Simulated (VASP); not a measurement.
**AlCu3: single point with PBEsol**

The system is AlCu3.

```
Al Cu
1.0
     4.17251    0.00000    0.00000
     0.00000    5.10702    0.00000
     0.00000    0.00000    4.51172
Al Cu
2 6
Direct
  0.00000 0.00000 0.66111
  0.50000 0.50000 0.34997
  0.00000 0.50000 0.66267
  0.50000 0.00000 0.33733
  0.00000 0.25094 0.16006
  0.00000 0.74906 0.16006
  0.50000 0.24906 0.83994
  0.50000 0.75094 0.83994
```

| Item | Value |
| --- | --- |
| Program | VASP 6.6.1 |
| Task | single point |
| Functional | PBEsol |
| Potentials or basis | VASP PAW PBE potentials, release 64 (Al, Cu) |
| Cutoff | 520 eV |
| k mesh | 8 × 8 × 8 |
| Occupations | gaussian, width 0.05 eV |
| Spin | no spin polarisation |

| Property | Result |
| --- | --- |
| Pressure | -0.2 GPa |
| Largest force | 0.378 eV/Å |
| Band gap on the k mesh | zero (band 36 reaches 10.78 eV, above the bottom of band 37 at 6.66 eV) |

Forces in eV/Å, atoms in the order of the input:
```
Al   0.000  0.000  0.037
Al   0.000  0.000 -0.378
Cu   0.000  0.000  0.143
Cu   0.000  0.000 -0.087
Cu   0.000  0.030  0.048
Cu   0.000 -0.030  0.048
Cu   0.000 -0.003  0.095
Cu   0.000  0.003  0.095
```

Stress tensor (GPa, compression positive):
```
 0.34  0.00  0.00
 0.00 -0.51  0.00
 0.00  0.00 -0.55
```

Levels at points of the mesh, in eV from the Fermi level:
```
           k point  band 33  band 34  band 35  band 36  band 37  band 38  band 39  band 40
(0.00, 0.00, 0.00)    -2.19    -1.60    -1.23    -0.50     1.69     3.22     3.61     3.98
(0.50, 0.00, 0.00)    -1.40    -1.37    -0.82    -0.82    -0.57    -0.57     2.51     2.51
(0.00, 0.50, 0.00)    -0.33    -0.31     0.30     0.32     0.62     0.65     2.20     2.20
(0.50, 0.50, 0.00)    -2.34    -2.33     0.85     0.88     0.97     1.01     3.04     3.10
(0.00, 0.00, 0.50)    -1.63    -1.36    -0.49     0.08     0.67     1.01     1.83     2.96
(0.50, 0.00, 0.50)    -2.28    -2.27    -1.23    -1.20    -0.88    -0.86     2.60     2.62
(0.00, 0.50, 0.50)    -2.30    -2.30     2.12     2.20     2.47     2.48     2.59     2.65
(0.50, 0.50, 0.50)    -2.32    -2.31    -2.00    -2.00    -1.92    -1.91     6.75     6.75
```

Wall time 17 min on 1 thread of Intel Xeon 8259CL, with other jobs on the host, peak memory 0.5 GiB.

Caveat: the PAW data sets were made with another functional, which shifts forces and pressure a little.
